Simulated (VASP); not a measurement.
# Ag in VASP: single point with PBEsol

Aim: the single point of Ag with PBEsol.

All numbers are computed with VASP 6.6.1; they aren't measurements. Logs are shortened: lines on timing, memory, paths and dates and some standing lists are left out, and cuts for length are marked.

### Step 1. The cell of the first run

The cell holds a slab with vacuum, 4 atoms: a = 2.926 Å, b = 2.926 Å, c = 35.734 Å, α = 90.00°, β = 90.00°, γ = 120.00°.

### Step 2. Single point, PBEsol

Contents of INCAR:

```
PREC = Accurate
ENCUT = 400
EDIFF = 1E-6
ISMEAR = 1
SIGMA = 0.1
LREAL = False
LASPH = True
NELM = 120
ALGO = Normal
ISIF = 2
LWAVE = False
LCHARG = False
LDIPOL = True
IDIPOL = 3
DIPOL = 0.5 0.5 0.732
GGA = PS
NBANDS = 30
GGA_COMPAT = False
NELMDL = -8
```

Contents of KPOINTS:

```
regular mesh
0
Gamma
  15 15 1
```

Contents of POSCAR:

```
Ag
1.0
    2.9261087191      0.0000000000      0.0000000000
   -1.4630543596      2.5340844850      0.0000000000
    0.0000000000      0.0000000000     35.7343813186
Ag
4
Direct
    0.3333333333      0.6666666667      0.6345273339
    0.0000000000      0.0000000000      0.6997349040
    0.6666666667      0.3333333333      0.7644047925
    0.3333333333      0.6666666667      0.8284720248
```

Potentials or basis: VASP PAW PBE potentials, release 64 (Ag).

Command:

```console
cat potpaw_PBE.64/Ag/POTCAR > POTCAR
mpirun -np 1 vasp_std > vasp.out
```

OUTCAR:

```text
PREC = Accurate
   ENCUT = 400
   EDIFF = 1E-6
   ISMEAR = 1
   LREAL = False
   LASPH = True
   NELM = 120
   ISIF = 2
   GGA = PS
   NELMDL = -8

 ion  position               nearest neighbor table
   1  0.333  0.667  0.635-   2 2.88   2 2.88   2 2.88
   2  0.000  0.000  0.700-   3 2.86   3 2.86   3 2.86   1 2.88   1 2.88   1 2.88
   3  0.667  0.333  0.764-   4 2.85   4 2.85   4 2.85   2 2.86   2 2.86   2 2.86
   4  0.333  0.667  0.828-   3 2.85   3 2.85   3 2.85

  LATTYP: Found a hexagonal cell.
 ALAT       =     2.9261087191
 C/A-ratio  =    12.2122534564

  Lattice vectors:

 A1 = (   2.9261087191,   0.0000000000,   0.0000000000)
 A2 = (  -1.4630543596,   2.5340844850,   0.0000000000)
 A3 = (   0.0000000000,   0.0000000000,  35.7343813186)

Analysis of symmetry for initial positions (statically):
=====================================================================
 Subroutine PRICEL returns:
 Original cell was already a primitive cell.

 Routine SETGRP: Setting up the symmetry group for a
 hexagonal supercell.

 Subroutine GETGRP returns: Found  6 space group operations
 (whereof  6 operations were pure point group operations)
 out of a pool of 24 trial point group operations.

The static configuration has the point symmetry C_3v.

Analysis of symmetry for dynamics (positions and initial velocities):
=====================================================================
 Subroutine PRICEL returns:
 Original cell was already a primitive cell.

 Routine SETGRP: Setting up the symmetry group for a
 hexagonal supercell.

 Subroutine GETGRP returns: Found  6 space group operations
 (whereof  6 operations were pure point group operations)
 out of a pool of 24 trial point group operations.

The dynamic configuration has the point symmetry C_3v.

 Subroutine INISYM returns: Found  6 space group operations
 (whereof  6 operations are pure point group operations),
 and found     1 'primitive' translations

----------------------------------------------------------------------------------------

                                     Primitive cell

  volume of cell :     264.9707

  direct lattice vectors                    reciprocal lattice vectors
     2.926108719  0.000000000  0.000000000     0.341750801  0.197309917  0.000000000
    -1.463054360  2.534084485  0.000000000     0.000000000  0.394619834  0.000000000
     0.000000000  0.000000000 35.734381319     0.000000000  0.000000000  0.027984254

  length of vectors
     2.926108719  2.926108719 35.734381319     0.394619834  0.394619834  0.027984254

  position of ions in fractional coordinates (direct lattice)
     0.333333333  0.666666667  0.634527334
     0.000000000  0.000000000  0.699734904
     0.666666667  0.333333333  0.764404793
     0.333333333  0.666666667  0.828472025

  ion indices of the primitive-cell ions
   primitive index   ion index
                 1           1
                 2           2
                 3           3
                 4           4

----------------------------------------------------------------------------------------

 KPOINTS: regular mesh

Automatic generation of k-mesh.
 Grid dimensions read from file:
 generate k-points for:   15   15    1

 Generating k-lattice:

  Cartesian coordinates                     Fractional coordinates (reciprocal lattice)
     0.022783387  0.013153994  0.000000000     0.066666667  0.000000000  0.000000000
     0.000000000  0.026307989  0.000000000     0.000000000  0.066666667  0.000000000
     0.000000000  0.000000000  0.027984254     0.000000000  0.000000000  1.000000000

  Length of vectors
     0.026307989  0.026307989  0.027984254

  Shift w.r.t. Gamma in fractional coordinates (k-lattice)
     0.000000000  0.000000000  0.000000000

 Subroutine IBZKPT returns following result:
 ===========================================

 Found     27 irreducible k-points:

 Following reciprocal coordinates:
            Coordinates               Weight
  0.000000  0.000000  0.000000      1.000000
  0.066667 -0.000000  0.000000      6.000000
  0.133333 -0.000000  0.000000      6.000000
  0.200000 -0.000000  0.000000      6.000000
  0.266667 -0.000000  0.000000      6.000000
  0.333333 -0.000000  0.000000      6.000000
[... 16 lines left out ...]
  0.333333  0.200000  0.000000     12.000000
  0.400000  0.200000  0.000000      6.000000
 [... further k-points ...]
   k-points           NKPTS =     27   k-points in BZ     NKDIM =     27   number of bands    NBANDS=     30
   number of dos      NEDOS =    301   number of ions     NIONS =      4
   total plane-waves  NPLWV =  96000
   dimension x,y,z NGX =    20 NGY =   20 NGZ =  240
   dimension x,y,z NGXF=    40 NGYF=   40 NGZF=  480
   ions per type =               4
   NGX,Y,Z   is equivalent  to a cutoff of  11.36, 11.36, 11.17 a.u.
   NGXF,Y,Z  is equivalent  to a cutoff of  22.73, 22.73, 22.33 a.u.
 SYSTEM =  unknown system
   PREC   = accura    normal or accurate (medium, high low for compatibility)
   ISTART =      0    job   : 0-new  1-cont  2-samecut
   ICHARG =      2    charge: 1-file 2-atom 10-const
   ISPIN  =      1    spin polarized calculation?
   LNONCOLLINEAR =      F non collinear calculations
   LSORBIT =      F    spin-orbit coupling
   LASPH  =      T    aspherical Exc in radial PAW
   ENCUT  =  400.0 eV  29.40 Ry    5.42 a.u.   4.77  4.77 58.27*2*pi/ulx,y,z
   NELM   =    120;   NELMIN=  2; NELMDL= -8     # of ELM steps
   EDIFF  = 0.1E-05   stopping-criterion for ELM
   LREAL  =      F    real-space projection
   EDIFFG = 0.1E-04   stopping-criterion for IOM
   NSW    =      0    number of steps for IOM
   IBRION =     -1    ionic relax: 0-MD 1-quasi-New 2-CG
   NFREE  =      0    steps in history (QN), initial steepest desc. (CG)
   ISIF   =      2    stress and relaxation
   ISYM   =      2    0-nonsym 1-usesym 2-fastsym
   POTIM  = 0.5000    time-step for ionic-motion
   TEBEG  =    0.0;   TEEND  =   0.0 temperature during run
   PSTRESS=    0.0 pullay stress
   NELECT =      44.0000    total number of electrons
   NUPDOWN=      -1.0000    fix difference up-down
   EMIN   =  10.00;   EMAX   =-10.00  energy-range for DOS
   EFERMI =   0.00;   METHOD = LEGACY
   ISMEAR =     1;   SIGMA  =   0.10  broadening in eV -4-tet -1-fermi 0-gaus
   EFERMI_NEDOS =   21; number of points for ismear=-14 and -15
   IALGO  =     38    algorithm
   IMIX   =      4    mixing-type and parameters
     AMIX     =   0.40;   BMIX     =  1.00
     AMIX_MAG =   1.60;   BMIX_MAG =  1.00
  volume/ion in A,a.u.               =      66.24       447.03
  Fermi-wavevector in a.u.,A,eV,Ry     =   0.899829  1.700429 11.016521  0.809691
  Thomas-Fermi vector in A             =   2.022711
   LORBIT       =      0    0 simple, 1 ext, 2 COOP (PROOUT), +10 PAW based schemes
   GGA     = PS    functional components
   LHFCALC =     F    Hartree Fock is set to
   AEXX    =    0.0000 exact exchange contribution
   IVDW    =     0    specifies the selected vdW correction
   LEPSILON=     F    determine dielectric tensor
   LRPA    =     F    only Hartree local field effects (RPA)
 non-spin polarized calculation
 Methfessel and Paxton  Order N= 1 SIGMA  =   0.10
  energy-cutoff  :      400.00
  volume of cell :      264.97
 maximum number of plane-waves:      4838
 NGX is ok and might be reduce to    20

 dipolmoment           0.000000      0.000000      0.005682 electrons x Angstroem

 number of electron      44.0000007 magnetization

 dipolmoment           0.000000      0.000000     -0.000854 electrons x Angstroem

 Free energy of the ion-electron system (eV)
  ---------------------------------------------------
  ext. energy  EPLUGINS =         0.00000000
  ---------------------------------------------------
  free energy    TOTEN  =       -12.25222749 eV

  energy without entropy =      -12.25125928  energy(sigma->0) =      -12.25190475

 E-fermi :  -1.1444     XC(G=0):  -3.6956

 val. band max:       -1.1530455880   @ k =   0.2000   0.2000   0.0000
 cond. band min:      -1.1144175172   @ k =   0.2667   0.1333   0.0000
 fundamental gap:      0.0386280708
 Fermi energy:        -1.1443991401

 k-point     1 :       0.0000    0.0000    0.0000
  band No.  band energies     occupation
      1      -8.6967      2.00000
      2      -7.7327      2.00000
      3      -7.4081      2.00000
      4      -7.2045      2.00000
      5      -6.0444      2.00000
      6      -6.0444      2.00000
[... 22 lines left out ...]
     29       3.6036      0.00000
     30       4.2204      0.00000

 k-point     2 :       0.0667   -0.0000    0.0000
  band No.  band energies     occupation
      1      -8.5800      2.00000
      2      -7.6317      2.00000
      3      -7.3256      2.00000
      4      -7.1188      2.00000
      5      -6.1186      2.00000
      6      -6.0704      2.00000
[... 22 lines left out ...]
     29       3.7018      0.00000
     30       4.3247      0.00000

 k-point     3 :       0.1333   -0.0000    0.0000
  band No.  band energies     occupation
      1      -8.2492      2.00000
      2      -7.3702      2.00000
      3      -7.1055      2.00000
      4      -6.9024      2.00000
      5      -6.2900      2.00000
      6      -6.1617      2.00000
[... 22 lines left out ...]
     29       3.9973      0.00000
     30       4.6377      0.00000

 k-point     4 :       0.2000   -0.0000    0.0000
  band No.  band energies     occupation
      1      -7.7879      2.00000
      2      -7.1243      2.00000
      3      -6.8959      2.00000
      4      -6.6850      2.00000
      5      -6.4275      2.00000
      6      -6.2565      2.00000
[... 616 lines left out ...]
     29       6.4579      0.00000
     30       7.0185      0.00000

 k-point    23 :       0.3333    0.2000    0.0000
  band No.  band energies     occupation
      1      -7.1585      2.00000
      2      -7.0282      2.00000
      3      -6.9396      2.00000
      4      -6.6455      2.00000
      5      -6.4791      2.00000
      6      -6.4324      2.00000
[... 22 lines left out ...]
     29       6.3234      0.00000
     30       6.9331      0.00000

 k-point    24 :       0.4000    0.2000    0.0000
  band No.  band energies     occupation
      1      -7.1924      2.00000
      2      -7.0295      2.00000
      3      -6.9651      2.00000
      4      -6.6415      2.00000
      5      -6.5399      2.00000
      6      -6.4448      2.00000
[... 22 lines left out ...]
     29       5.9483      0.00000
     30       6.6612      0.00000

 [... further k-points ...]

------------------------ aborting loop because EDIFF is reached ----------------------------------------

 vacuum level on the upper side and lower side of the slab       (xc-potential included)        -0.017         0.003

  FORCE on cell =-STRESS in cart. coord.  units (eV):
  Direction    XX          YY          ZZ          XY          YZ          ZX
  --------------------------------------------------------------------------------------
  -------------------------------------------------------------------------------------
  Total       -3.1397735     -3.1397735     -0.8334795      0.0000000      0.0000000     -0.0000000
  in kB      -18.9850212    -18.9850212     -5.0397351      0.0000000      0.0000000     -0.0000000
  external PRESSURE =     -14.3365925 kB  Pullay stress =       0.0000000 kB

 VOLUME and BASIS-vectors are now :
 -----------------------------------------------------------------------------
  energy-cutoff  :      400.00
  volume of cell :      264.97
      direct lattice vectors                 reciprocal lattice vectors
     2.926108719  0.000000000  0.000000000     0.341750801  0.197309917  0.000000000
    -1.463054360  2.534084485  0.000000000     0.000000000  0.394619834  0.000000000
     0.000000000  0.000000000 35.734381319     0.000000000  0.000000000  0.027984254

 POSITION                                       TOTAL-FORCE (eV/Angst)
 -----------------------------------------------------------------------------------
     -0.00000      1.68939     22.67444         0.000000     -0.000000      0.178016
      0.00000      0.00000     25.00459         0.000000     -0.000000     -0.125038
      1.46305      0.84469     27.31553        -0.000000     -0.000000     -0.004511
     -0.00000      1.68939     29.60494         0.000000      0.000000     -0.048467
 -----------------------------------------------------------------------------------
    total drift:                               -0.000000      0.000000      0.000898

  FREE ENERGIE OF THE ION-ELECTRON SYSTEM (eV)
  ---------------------------------------------------
  free  energy   TOTEN  =       -12.2522274866 eV

  energy  without entropy=      -12.2512592840  energy(sigma->0) =      -12.25190475

 vacuum level on the upper side and lower side of the slab         3.300         3.321
```

Wall time 5.8 min (1 thread of Intel Xeon 8481C, shared host); peak memory 0.34 GiB.

Results:

| Quantity | Value |
| --- | --- |
| Free energy | -12.2522 eV |
| Largest force | 0.178 eV/Å |
| Band gap on the k mesh | zero (bands 22 and 23 overlap by 6.24 eV) |

Forces in eV/Å, atoms in the order of the input:
```
Ag   0.000  0.000  0.178
Ag   0.000  0.000 -0.125
Ag   0.000  0.000 -0.005
Ag   0.000  0.000 -0.048
```

Caveat: the PAW data sets were made with another functional, which shifts forces and pressure a little.

The gap in the log of VASP goes by the Fermi energy; the results here count the filled bands.